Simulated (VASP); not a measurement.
# Lu (P6_3/mmc) in VASP: further runs, part 3 of 3

VASP 6.6.1. Earlier steps stand in the parts before.

**4. Single point, r2SCAN**

This run uses another cell than the first one, of 29.09 Å³/atom.

POSCAR

```
Lu
1.0
    3.5048579913      0.0000000000      0.0000000000
   -1.7524289957      3.0352960572      0.0000000000
    0.0000000000      0.0000000000      5.4685407790
Lu
2
Direct
    0.6666666667      0.3333333333      0.7500000000
    0.3333333333      0.6666666667      0.2500000000
```

INCAR.step1

```
SYSTEM = Lu
PREC = Accurate
ENCUT = 520
ISMEAR = -1
SIGMA = 0.05
LREAL = .False.
LASPH = .True.
NELM = 100
NBANDS = 32
GGA = PE
ALGO = Normal
EDIFF = 1E-4
LWAVE = .True.
LCHARG = .False.
```

INCAR.step2

```
SYSTEM = Lu
PREC = Accurate
ENCUT = 520
EDIFF = 1E-7
ISMEAR = -1
SIGMA = 0.05
LREAL = .False.
LASPH = .True.
NELM = 100
ALGO = Normal
ISIF = 2
LWAVE = .False.
LCHARG = .False.
METAGGA = R2SCAN
LMIXTAU = .True.
NBANDS = 32
ISTART = 1
```

KPOINTS

```
Automatic mesh
0
Gamma
  9 9 5
  0 0 0
```

Potentials or basis: VASP PAW PBE potentials, release 64 (Lu).

On the command line:

```sh
$ cat potpaw_PBE.64/Lu/POTCAR > POTCAR
$ cp INCAR.step1 INCAR
$ mpirun -np 1 vasp_std > vasp.out
$ cp INCAR.step2 INCAR
$ mpirun -np 1 vasp_std > vasp.out
```

OUTCAR:

```text
SYSTEM = Lu
   PREC = Accurate
   ENCUT = 520
   EDIFF = 1E-7
   ISMEAR = -1
   LREAL = .False.
   LASPH = .True.
   NELM = 100
   ISIF = 2
   METAGGA = R2SCAN
   ISTART = 1

 ion  position               nearest neighbor table
   1  0.667  0.333  0.750-   2 3.40   2 3.40   2 3.40   2 3.40   2 3.40   2 3.40
   2  0.333  0.667  0.250-   1 3.40   1 3.40   1 3.40   1 3.40   1 3.40   1 3.40

  LATTYP: Found a hexagonal cell.
 ALAT       =     3.5048579913
 C/A-ratio  =     1.5602745654

  Lattice vectors:
[... 1029 lines left out ...]

------------------------ aborting loop because EDIFF is reached ----------------------------------------

  FORCE on cell =-STRESS in cart. coord.  units (eV):
  Direction    XX          YY          ZZ          XY          YZ          ZX
  --------------------------------------------------------------------------------------
  -------------------------------------------------------------------------------------
  Total        0.1090621      0.1090621      0.1364467     -0.0000000      0.0000000     -0.0000000
  in kB        3.0035955      3.0035955      3.7577730     -0.0000000      0.0000000     -0.0000000
  external PRESSURE =       3.2549880 kB  Pullay stress =       0.0000000 kB

 VOLUME and BASIS-vectors are now :
 -----------------------------------------------------------------------------
  energy-cutoff  :      520.00
  volume of cell :       58.18
      direct lattice vectors                 reciprocal lattice vectors
     3.504857991  0.000000000  0.000000000     0.285318265  0.164728577  0.000000000
    -1.752428996  3.035296057  0.000000000     0.000000000  0.329457154  0.000000000
     0.000000000  0.000000000  5.468540779     0.000000000  0.000000000  0.182864139

 POSITION                                       TOTAL-FORCE (eV/Angst)
 -----------------------------------------------------------------------------------
      1.75243      1.01177      4.10141        -0.000000      0.000000      0.000000
     -0.00000      2.02353      1.36714         0.000000     -0.000000      0.000000
 -----------------------------------------------------------------------------------
    total drift:                               -0.000000      0.000000     -0.000000

  FREE ENERGIE OF THE ION-ELECTRON SYSTEM (eV)
  ---------------------------------------------------
  free  energy   TOTEN  =       -76.1301742166 eV

  energy  without entropy=      -76.1019098500  energy(sigma->0) =      -76.11604203
```

OSZICAR.step1:

```text
N       E                     dE             d eps       ncg     rms          rms(c)
DAV:   1     0.241595898965E+03    0.24160E+03   -0.19421E+04  3328   0.512E+03
DAV:   2     0.212953925796E+02   -0.22030E+03   -0.21278E+03  2464   0.542E+02
DAV:   3    -0.672618662518E+01   -0.28022E+02   -0.27562E+02  3472   0.118E+02
DAV:   4    -0.915463395402E+01   -0.24284E+01   -0.24157E+01  3480   0.241E+01
DAV:   5    -0.922794277575E+01   -0.73309E-01   -0.73269E-01  3648   0.441E+00    0.495E+00
DAV:   6    -0.909292767535E+01    0.13502E+00   -0.42640E-01  3704   0.824E+00    0.231E+00
DAV:   7    -0.905830860212E+01    0.34619E-01   -0.90017E-02  3376   0.184E+00    0.452E-01
DAV:   8    -0.905518030007E+01    0.31283E-02   -0.11984E-02  3808   0.887E-01    0.146E-01
DAV:   9    -0.905543140163E+01   -0.25110E-03   -0.14552E-03  2680   0.279E-01    0.106E-01
DAV:  10    -0.905544060895E+01   -0.92073E-05   -0.22601E-04  2624   0.102E-01
   1 F= -.90554406E+01 E0= -.90404059E+01  d E =-.300694E-01
```

It took 3.6 min on 1 thread of Intel Xeon 8481C, shared host; peak memory 0.23 GiB.

What came out:

```yaml
Free_energy: -76.1302 eV
Pressure: 0.3 GPa
Band_gap_on_the_k_mesh: zero (bands 25 and 26 overlap by 1.62 eV)
```

Stress tensor (GPa, compression positive):
```
0.30 0.00 0.00
0.00 0.30 0.00
0.00 0.00 0.38
```

Levels at points of the mesh, in eV from the Fermi level:
| k point | band 22 | band 23 | band 24 | band 25 | band 26 | band 27 | band 28 | band 29 |
| --- | --- | --- | --- | --- | --- | --- | --- | --- |
| (0.00, 0.00, 0.00) | -5.04 | -5.04 | -2.41 | 0.55 | 2.44 | 2.44 | 2.92 | 3.24 |

Caveat: the PAW data sets were made with another functional, which shifts forces and pressure a little; spin-orbit coupling is left out, which moves the levels of the heavy elements.

**5. Single point, r2SCAN+rVV10**

This run uses another cell than the first one, of 28.55 Å³/atom.

POSCAR

```
Lu
1.0
    3.4840166046      0.0000000000      0.0000000000
   -1.7420083023      3.0172468868      0.0000000000
    0.0000000000      0.0000000000      5.4325354774
Lu
2
Direct
    0.6666666667      0.3333333333      0.7500000000
    0.3333333333      0.6666666667      0.2500000000
```

INCAR.step1

```
PREC     = Accurate       # precision mode
ENCUT    = 520            # plane-wave cutoff, eV
ISMEAR   = -1             # smearing method
SIGMA    = 0.05           # smearing width, eV
LREAL    = False          # projectors in reciprocal space
LASPH    = True           # aspherical terms in the spheres
NELM     = 80             # most SCF steps
NBANDS   = 32             # bands
GGA      = PE             # functional
ALGO     = Normal         # electronic algorithm
EDIFF    = 1E-4           # SCF threshold, eV
LWAVE    = True           # write WAVECAR
LCHARG   = False          # write CHGCAR
```

INCAR.step2

```
PREC     = Accurate       # precision mode
ENCUT    = 520            # plane-wave cutoff, eV
EDIFF    = 1E-6           # SCF threshold, eV
ISMEAR   = -1             # smearing method
SIGMA    = 0.05           # smearing width, eV
LREAL    = False          # projectors in reciprocal space
LASPH    = True           # aspherical terms in the spheres
NELM     = 80             # most SCF steps
ALGO     = Normal         # electronic algorithm
ISIF     = 2              # what is computed and relaxed
LWAVE    = False          # write WAVECAR
LCHARG   = False          # write CHGCAR
METAGGA  = R2SCAN         # meta-GGA
LMIXTAU  = True         
LUSE_VDW = True         
IVDW_NL  = 2            
BPARAM   = 11.95        
CPARAM   = 0.0093       
NBANDS   = 32             # bands
ISTART   = 1
```

KPOINTS

```
Automatic mesh
0
Gamma
  9 9 5
```

Potentials or basis: VASP PAW PBE potentials, release 64 (Lu).

On the command line:

```sh
$ cat potpaw_PBE.64/Lu/POTCAR > POTCAR
$ cp INCAR.step1 INCAR
$ mpirun -np 1 vasp_std > vasp.out
$ cp INCAR.step2 INCAR
$ mpirun -np 1 vasp_std > vasp.out
```

OUTCAR:

```text
PREC = Accurate
   ENCUT = 520
   EDIFF = 1E-6
   ISMEAR = -1
   LREAL = False
   LASPH = True
   NELM = 80
   ISIF = 2
   METAGGA = R2SCAN
   IVDW_NL = 2
   BPARAM = 11.95
   ISTART = 1

 ion  position               nearest neighbor table
   1  0.667  0.333  0.750-   2 3.38   2 3.38   2 3.38   2 3.38   2 3.38   2 3.38
   2  0.333  0.667  0.250-   1 3.38   1 3.38   1 3.38   1 3.38   1 3.38   1 3.38

  LATTYP: Found a hexagonal cell.
 ALAT       =     3.4840166046
[... 1034 lines left out ...]

------------------------ aborting loop because EDIFF is reached ----------------------------------------

  FORCE on cell =-STRESS in cart. coord.  units (eV):
  Direction    XX          YY          ZZ          XY          YZ          ZX
  --------------------------------------------------------------------------------------
  -------------------------------------------------------------------------------------
  Total        0.1222755      0.1222755      0.1136340      0.0000000      0.0000000      0.0000000
  in kB        3.4304928      3.4304928      3.1880496      0.0000000      0.0000000      0.0000000
  external PRESSURE =       3.3496784 kB  Pullay stress =       0.0000000 kB

 VOLUME and BASIS-vectors are now :
 -----------------------------------------------------------------------------
  energy-cutoff  :      520.00
  volume of cell :       57.11
      direct lattice vectors                 reciprocal lattice vectors
     3.484016605  0.000000000  0.000000000     0.287025038  0.165713983  0.000000000
    -1.742008302  3.017246887  0.000000000     0.000000000  0.331427966  0.000000000
     0.000000000  0.000000000  5.432535477     0.000000000  0.000000000  0.184076110

 POSITION                                       TOTAL-FORCE (eV/Angst)
 -----------------------------------------------------------------------------------
      1.74201      1.00575      4.07440         0.000000     -0.000000      0.000000
     -0.00000      2.01150      1.35813        -0.000000      0.000000      0.000000
 -----------------------------------------------------------------------------------
    total drift:                                0.000000     -0.000000      0.000000

  FREE ENERGIE OF THE ION-ELECTRON SYSTEM (eV)
  ---------------------------------------------------
  free  energy   TOTEN  =       -74.5988545206 eV

  energy  without entropy=      -74.5708762413  energy(sigma->0) =      -74.58486538
```

Wall time 10 min (1 thread of Intel Xeon (Emerald Rapids), shared host); peak memory 0.33 GiB.

Results:

| Quantity | Value |
| --- | --- |
| Free energy | -74.5989 eV |
| Pressure | 0.3 GPa |
| Band gap on the k mesh | zero (bands 25 and 26 overlap by 1.67 eV) |

Caveat: the PAW data sets were made with another functional, which shifts forces and pressure a little; spin-orbit coupling is left out, which moves the levels of the heavy elements.

**6. The runs side by side**

```csv
level,cell,gap on the mesh (eV),pressure (GPa)
r2SCAN+D3(BJ),"a = 3.488, b = 3.488, c = 5.440 Å, angles 90.0, 90.0, 120.0°, 2 atoms",none,0.0
r2SCAN+D3(BJ),"a = 3.481, b = 3.481, c = 5.428 Å, angles 90.0, 90.0, 120.0°, 2 atoms",none,0.3
r2SCAN,"a = 3.505, b = 3.505, c = 5.469 Å, angles 90.0, 90.0, 120.0°, 2 atoms",none,0.3
r2SCAN+rVV10,"a = 3.484, b = 3.484, c = 5.433 Å, angles 90.0, 90.0, 120.0°, 2 atoms",none,0.3
```

Alike in all rows: task single point; potentials or basis VASP PAW PBE potentials, release 64 (Lu); no spin polarisation; k mesh 9 × 9 × 5; cutoff (eV) 520; smearing fermi-dirac 0.05 eV.

Caveats: the PAW data sets were made with another functional, which shifts forces and pressure a little; spin-orbit coupling is left out, which moves the levels of the heavy elements; three body term missing (at least some runs).

Absolute energies hang on the potentials; compare differences alone.
